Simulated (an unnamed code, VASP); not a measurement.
**SiO2: VASP beside the unnamed code**

```
Si O
1.0
     4.27875    0.00000    0.00000
     0.00000    4.27875    0.00000
     0.00000    0.00000    2.63614
Si O
2 4
Direct
  0.50000 0.50000 0.50000
  0.00000 0.00000 0.00000
  0.69301 0.69301 0.00000
  0.19301 0.80699 0.50000
  0.30699 0.30699 0.00000
  0.80699 0.19301 0.50000
```

Alike in both runs: task single point; functional PBE; k mesh 6 × 6 × 10; occupations gaussian, width 0.05 eV; no spin polarisation.

|  | VASP | unnamed code |
| --- | --- | --- |
| version | VASP 6.6.1 | unnamed code |
| potentials or method | VASP PAW PBE potentials, release 64 (Si, O) | scalar-relativistic, plane waves, PAW |
| plane-wave cutoff (eV) | 520 | 520 |
| valence electrons in the cell | 32 | 32 |

|  | VASP | unnamed code | unnamed code less VASP |
| --- | --- | --- | --- |
| gap on the k mesh at the Fermi level (eV) | 5.14 | 5.16 | +0.022 |
| least direct gap on the mesh (eV) | 5.14 | 5.16 | +0.022 |
| pressure (GPa) | 2.0 | 1.7 | -0.27 |
| traceless stress, the component that is largest in VASP (GPa) | 9.80 | 9.23 | -0.576 |
| rms of the force components (eV/Å) | 0.091 | 0.104 | +0.0132 |

Atom by atom the forces differ by 0.013 eV/Å (rms over components).

Cost of the runs:

|  | VASP | unnamed code |
| --- | --- | --- |
| wall time | not given | 6 s |
| run on | 1 core | 2 threads |
| processor | AMD EPYC 9R45 (Zen 5) | Arm Neoverse N1 |
| launch command | `mpirun -np 1 vasp_std > vasp.out` | `dft run input.yaml --threads 2 --pin off --max-ram 4096MiB --backend cpu --events-out ev --progress --plain --runs-dir out` |

Each run was timed once on a shared host, so it is rough. A run may also have computed things that aren't shown. The unnamed code was a development build.
